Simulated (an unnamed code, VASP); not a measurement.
# Two plane-wave programs on Sn4CO5

The input INCAR:

```
PREC     = Accurate       # precision mode
ENCUT    = 520            # plane-wave cutoff, eV
EDIFF    = 1E-7           # SCF threshold, eV
ISMEAR   = 0              # smearing method
SIGMA    = 0.1            # smearing width, eV
LREAL    = F              # projectors in reciprocal space
LASPH    = T              # aspherical terms in the spheres
NELM     = 80             # most SCF steps
ALGO     = Normal         # electronic algorithm
ISIF     = 2              # what is computed and relaxed
LWAVE    = F              # write WAVECAR
LCHARG   = F              # write CHGCAR
LDIPOL   = T            
IDIPOL   = 3            
DIPOL    = 0.5 0.5 0.318
GGA      = PE             # functional
IVDW     = 12             # dispersion correction
NBANDS   = 56             # bands
```

Contents of KPOINTS:

```
regular mesh
0
Gamma
  7 5 1
```

POSCAR

```
Sn4CO5
1.0
    3.8363720854      0.0000000000      0.0000000000
    0.0000000000      6.1139355937      0.0000000000
    0.0000000000      0.0000000000     23.2716647157
O Sn C
5 4 1
Direct
    0.0000000000      0.3937311051      0.1718828476
    0.5000000000      0.5905966576      0.2360622870
    0.0000000000      0.7891442786      0.2999263603
    0.5000000000      0.9914786678      0.3618849282
    1.0000000000      1.4914786678      0.4950941351
    0.5000000000      0.2462583311      0.2031056929
    0.0000000000      0.7380694316      0.2048394417
    0.5000000000      0.6484830883      0.3341121374
    0.0000000000      0.1189669940      0.3308043554
    1.0000000000      1.4914786678      0.5445104538
```

Input for the unnamed code:

```yaml
crystal:
  lattice:
    - [3.8363720854, 0.0, 0.0]
    - [0.0, 6.1139355937, 0.0]
    - [0.0, 0.0, 23.2716647157]
  atoms:
    - { symbol: O, position: [0.0, 0.3937311051, 0.1718828476] }
    - { symbol: Sn, position: [0.5, 0.2462583311, 0.2031056929] }
    - { symbol: Sn, position: [0.0, 0.7380694316, 0.2048394417] }
    - { symbol: O, position: [0.5, 0.5905966576, 0.236062287] }
    - { symbol: O, position: [0.0, 0.7891442786, 0.2999263603] }
    - { symbol: Sn, position: [0.5, 0.6484830883, 0.3341121374] }
    - { symbol: Sn, position: [0.0, 0.118966994, 0.3308043554] }
    - { symbol: O, position: [0.5, 0.9914786678, 0.3618849282] }
    - { symbol: O, position: [1.0, 1.4914786678, 0.4950941351] }
    - { symbol: C, position: [1.0, 1.4914786678, 0.5445104538] }
basis:
  ecutwfc: 420
kpoints:
  mp_grid: { grid: [7, 5, 1] }
hamiltonian:
  xc: pbe
  pseudopotentials: { kind: paw, paw: { folder: soft_1 } }
  dispersion: d3bj
scf:
  occupations: { method: gaussian, width: 0.1 }
output:
  forces: true
  eigenvalues: true
efield:
  axis: 3
  dipole_correction: true
  ramp_width: 0.04
```

Alike in both runs: task single point; functional PBE; dispersion D3(BJ); k mesh 7 × 5 × 1; occupations gaussian, width 0.1 eV; no spin polarisation.

|  | VASP | unnamed code |
| --- | --- | --- |
| version | VASP 6.6.1 | unnamed code |
| potentials or method | VASP PAW PBE potentials, release 64 (O, Sn_d, C) | scalar-relativistic, plane waves, PAW |
| plane-wave cutoff (eV) | 520 | 420 |
| valence electrons in the cell | 90 | 90 |

|  | VASP | unnamed code | unnamed code less VASP |
| --- | --- | --- | --- |
| gap on the k mesh at the Fermi level (eV) | 0.89 | 0.91 | +0.014 |
| least direct gap on the mesh (eV) | 0.94 | 0.96 | +0.016 |
| rms of the force components (eV/Å) | 0.360 | 0.506 | +0.1464 |

Noted on VASP's run: the standard files for N, O and F lose accuracy on very short bonds.

Run times:

- unnamed code: 59 s of wall time on 2 threads of an Arm Neoverse N1, started by `dft run input.yaml --threads 2 --pin off --max-ram 6144MiB --backend cpu --events-out ev --progress --plain --runs-dir out`.

Each time is that of a single run on a shared host, so it is rough. A time includes anything else that the run computed. The unnamed code was a development build. These times show the scale of the cost.
